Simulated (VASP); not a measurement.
**CdS: elastic constants with r2SCAN**

CdS:

```
Cd S
1.0
     0.00000    2.71623    2.71623
     2.71623    0.00000    2.71623
     2.71623    2.71623    0.00000
Cd S
1 1
Direct
  0.00000 0.00000 0.00000
  0.50000 0.50000 0.50000
```

```
Program                   : VASP 6.6.1
Task                      : elastic constants
Functional                : r2SCAN
Potentials or basis       : VASP PAW PBE potentials, release 64 (Cd, S)
Cutoff                    : 600 eV
k mesh                    : 8 × 8 × 8
Occupations               : gaussian, width 0.01 eV
Spin                      : no spin polarisation
Dipole correction         : no
Ions in elastic constants : relaxed
Further INCAR settings    : ALGO = Normal; EDIFF = 1e-08; IBRION = 6; POTIM = 0.015; NSW = 1; ISIF = 3
```

```yaml
Elastic_constants_C11_C12_C44: 151, 58, 37 GPa
Voigt_bulk_modulus: 89 GPa
Highest_phonon_frequency_at_Γ_LO-TO_splitting_left_out: 149 cm⁻¹
```

Phonon frequencies in cm⁻¹ (negative: imaginary):
```csv
q point,frequencies
"(0.000, 0.000, 0.000)",0 0 0 149 149 149
```

Elastic tensor in Voigt notation (GPa, in the Cartesian axes of the cell as first typed):
```
151  58  58   0   0   0
 58 151  58   0   0   0
 58  58 151   0   0   0
  0   0   0  37   0   0
  0   0   0   0  37   0
  0   0   0   0   0  37
```

Clamped-ion elastic tensor (GPa):
```
151  58  58   0   0   0
 58 151  58   0   0   0
 58  58 151   0   0   0
  0   0   0  37   0   0
  0   0   0   0  37   0
  0   0   0   0   0  37
```

Wall time 21 min on 1 thread of Intel(R) Xeon(R) 6975P-C (Granite Rapids), with other jobs on the host, peak memory 0.3 GiB.

Note on the elastic constants: the cell is under a pressure of 1.4 GPa, the mean of the first three numbers on OUTCAR's first "in kB" line. With IBRION = 6, VASP's tables follow a convention in which the nine constants of the upper-left block (C11, C12, …, C33) lack the cell's pressure, while stability, moduli and sound speeds follow from the slopes of stress against strain, which include it. So 1.4 GPa was added to those nine, and the others, such as C44, are unchanged. That makes C11 151 GPa in place of 150, and the Voigt bulk modulus 89 GPa in place of 88.

Caveat: the cell is under stress, which shifts elastic constants; the PAW data sets were made with another functional, which shifts forces and pressure a little.
